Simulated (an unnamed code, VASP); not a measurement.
## Na3Sb2: VASP beside the unnamed code

```xyz
5
Lattice="1.7859 1.0311 13.2863 -1.7859 1.0311 13.2863 0.0000 -2.0622 13.2863" Properties=species:S:1:pos:R:3 pbc="T T T"
Na    0.0000    0.0000    0.0000
Na    0.0000    0.0000    8.2948
Na    0.0000    0.0000   31.5642
Sb    0.0000    0.0000   15.8177
Sb    0.0000    0.0000   24.0412
```

Alike in both runs: functional PBE; k mesh 6 × 6 × 6; occupations gaussian, width 0.1 eV; no spin polarisation.

The unnamed code relaxed the structure, and its values are those at the end. VASP's run is a single point on that final structure, the one shown.

```csv
,VASP,unnamed code
version,VASP 6.6.1,unnamed code
potentials or method,"VASP PAW PBE potentials, release 64 (Na_pv, Sb)","scalar-relativistic, plane waves, PAW"
plane-wave cutoff (eV),520,420
valence electrons in the cell,31,57
```

|  | VASP | unnamed code | unnamed code less VASP |
| --- | --- | --- | --- |
| gap on the k mesh at the Fermi level (eV) | none | none | - |
| pressure (GPa) | 0.0 | 0.0 | -0.02 |
| rms of the force components (eV/Å) | 0.015 | 0.016 | +0.0014 |

A gap of «none» marks a metal or a gap that the smearing closes. VASP's potentials hold 31 valence electrons a cell and the unnamed code's 57, so a difference there can come from the potentials and not from the codes.

Spin-orbit coupling is off throughout.

Cost of the runs:

- unnamed code: 64 s of wall time on 1 thread of an Intel Xeon 6975P-C (Granite Rapids), started by `dft run input.yaml --threads 1 --pin off --max-ram 2560MiB --backend cpu --events-out ev --progress --plain --runs-dir out`.

Each time is that of a single run on a host shared with other jobs, which can slow it. The unnamed code's time covers its whole relaxation, of 16 steps. The unnamed code was a development build. These times show the scale of the cost.
